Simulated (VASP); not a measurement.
Input of a VASP 6.6.1 run:

Contents of INCAR:

```
SYSTEM = Te2W
ALGO = Normal ; DIPOL = 0.5 0.5 0.372
EDIFF = 1E-6 ; ENCUT = 400
GGA = PS ; GGA_COMPAT = .False.
IDIPOL = 3 ; ISIF = 2
ISMEAR = 0 ; IVDW = 12
LASPH = .True. ; LCHARG = .False.
LDIPOL = .True. ; LREAL = .False.
LWAVE = .False. ; NBANDS = 20
NELM = 120 ; NELMDL = -8
PREC = Accurate ; SIGMA = 0.04
```

The input KPOINTS:

```
k-points
0
Gamma
  12 12 1
  0 0 0
```

File POSCAR:

```
Te2W
1.0
    3.5098663133      0.0000000000      0.0000000000
   -1.7549331567      3.0396333912      0.0000000000
    0.0000000000      0.0000000000     24.7200000000
Te W
2 1
Direct
    0.6666666667      0.3333333333      0.2989717501
    0.6666666667      0.3333333333      0.4444674698
    0.3333333333      0.6666666667      0.3717566540
```

Potentials or basis: VASP PAW PBE potentials, release 64 (Te, W_sv).

Launch:

```bash
$ cat potpaw_PBE.64/Te/POTCAR potpaw_PBE.64/W_sv/POTCAR > POTCAR
$ mpirun -np 1 vasp_std > vasp.out
```

Task: Estimate the band gap on the k mesh.

Result: 1.14 eV.

Task: Predict the dispersion energy per atom.

Result: -0.349 eV.

Forces on the atoms (eV/Å):
```
Te   0.000  0.000 -0.045
Te   0.000  0.000  0.067
W    0.000  0.000 -0.022
```

Caveat: the PAW data sets were made with another functional, which shifts forces and pressure a little; spin-orbit coupling is left out, which moves the levels of the heavy elements.

Run time: the PBEsol+D3(BJ) single point behind this (3 atoms in its input) took 3.1 min on one MPI rank of AMD EPYC (Zen 3). The host was shared with other jobs, which can slow a run.
